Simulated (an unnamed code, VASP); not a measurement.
**One calculation of B3N2, two programs**

```
B N
1.0
     1.28413    0.74139    5.95260
    -1.28413    0.74139    5.95260
     0.00000   -1.48279    5.95260
B N
3 2
Direct
  0.00000 0.00000 0.00000
  0.20950 0.20950 0.20950
  0.79050 0.79050 0.79050
  0.40000 0.40000 0.40000
  0.60000 0.60000 0.60000
```

Alike in both runs: task relaxation of cell and atoms; functional PBE; k mesh 6 × 6 × 6; occupations gaussian, width 0.1 eV; no spin polarisation.

|  | VASP | unnamed code |
| --- | --- | --- |
| version | VASP 6.6.1 | unnamed code |
| potentials or method | VASP PAW PBE potentials, release 64 (B, N), cutoff 600 eV | scalar-relativistic, plane waves, PAW |
| valence electrons in the cell | 19 | 19 |

The unnamed code gave:

```
gap on the k mesh at the Fermi level, each at its own relaxed structure (eV) : none
relaxed volume (Å³/atom)                                                     : 5.70
relaxed cell length with the largest relative difference (Å)                 : 5.569
```

Problem. Estimate VASP's values.

Solution. gap on the k mesh at the Fermi level, each at its own relaxed structure (eV): none; relaxed volume (Å³/atom): 5.69; relaxed cell length with the largest relative difference (Å): 5.568.

A gap of «none» marks a metal or a gap that the smearing closes.

The k mesh is coarse, so the values compare programs but aren't converged. Noted on VASP's run: the volume moved by over 15 %.

Run times:

|  | VASP | unnamed code |
| --- | --- | --- |
| wall time | not given | 11 s |
| run on | 1 core | 1 thread |
| processor | Intel Xeon 6975P-C (Granite Rapids) | Arm Neoverse V1 |
| launch command | `mpirun -np 1 vasp_std > vasp.out` | `dft run input.yaml --threads 1 --pin off --max-ram 2560MiB --backend cpu --events-out ev --progress --plain --runs-dir out` |

Each time is that of a single run on a host shared with other jobs, which can slow it. The unnamed code's time covers its whole relaxation, of 9 steps. The unnamed code was a development build.
